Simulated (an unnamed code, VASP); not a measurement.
**One calculation of Ti3Al, two programs**

Contents of INCAR:

```
PREC = Accurate
ENCUT = 520
EDIFF = 1E-6
ISMEAR = -1
SIGMA = 0.05
LREAL = False
LASPH = True
NELM = 80
ALGO = Fast
ISIF = 2
LWAVE = False
LCHARG = False
GGA = PS
NBANDS = 28
```

File KPOINTS:

```
regular mesh
0
Gamma
  10 10 3
```

File POSCAR:

```
Ti3Al
1.0
    2.9275422229      0.0000000000      0.0000000000
   -1.4637711114      2.5353259357      0.0000000000
    0.0000000000      0.0000000000      9.2263620000
Ti Al
3 1
Direct
    0.3333333333      0.6666666667      0.2494060000
    0.3333333333      0.6666666667      0.7505940000
    0.6666666667      0.3333333333      0.0000000000
    0.6666666667      0.3333333333      0.5000000000
```

Contents of input.yaml:

```yaml
crystal:
  lattice:
    - [2.9275422229, 0.0, 0.0]
    - [-1.4637711114, 2.5353259357, 0.0]
    - [0.0, 0.0, 9.226362]
  atoms:
    - { symbol: Ti, position: [0.3333333333, 0.6666666667, 0.249406] }
    - { symbol: Ti, position: [0.3333333333, 0.6666666667, 0.750594] }
    - { symbol: Ti, position: [0.6666666667, 0.3333333333, 0.0] }
    - { symbol: Al, position: [0.6666666667, 0.3333333333, 0.5] }
hamiltonian:
  xc: pbesol
  pseudopotentials: { kind: paw }
kpoints:
  mp_grid: { grid: [10, 10, 3] }
scf:
  occupations: { method: fermi_dirac, width: 0.05 }
output:
  forces: true
  stress: true
  eigenvalues: true
  write_density: true
  write_potential: true
  elf: true
  volumetric_format: npy
```

Alike in both runs: task single point; functional PBEsol; k mesh 10 × 10 × 3; occupations fermi-dirac, width 0.05 eV; no spin polarisation.

|  | VASP | unnamed code |
| --- | --- | --- |
| version | VASP 6.6.1 | unnamed code |
| potentials or method | VASP PAW PBE potentials, release 64 (Ti_sv, Al) | unnamed-code PAW |
| plane-wave cutoff (eV) | 520 | 420 |
| valence electrons in the cell | 39 | 39 |

The unnamed code gave:

- gap on the k mesh at the Fermi level (eV): none
- pressure (GPa): -3.4
- traceless stress, the component that is largest in VASP (GPa): 0.09
- rms of the force components (eV/Å): 0.033

Q: Which values does VASP return?

A: gap on the k mesh at the Fermi level (eV): none; pressure (GPa): -3.6; traceless stress, the component that is largest in VASP (GPa): 0.14; rms of the force components (eV/Å): 0.038.

VASP's potentials were made for PBE, not for PBEsol. Atom by atom the forces differ by 0.005 eV/Å (rms over components). A gap of «none» marks a metal or a gap that the smearing closes. The functional is the same, so the differences come from potentials, cutoffs and numerics.

How long it took:

- unnamed code: 3.3 s of wall time on 2 threads of an Arm Neoverse V1, started by `dft run input.yaml --threads 2 --pin off --max-ram 5632MiB --backend cpu --events-out ev --progress --plain --runs-dir out`.

Each run was timed once on a shared host, so it is rough. A time includes anything else that the run computed. The unnamed code was a development build.
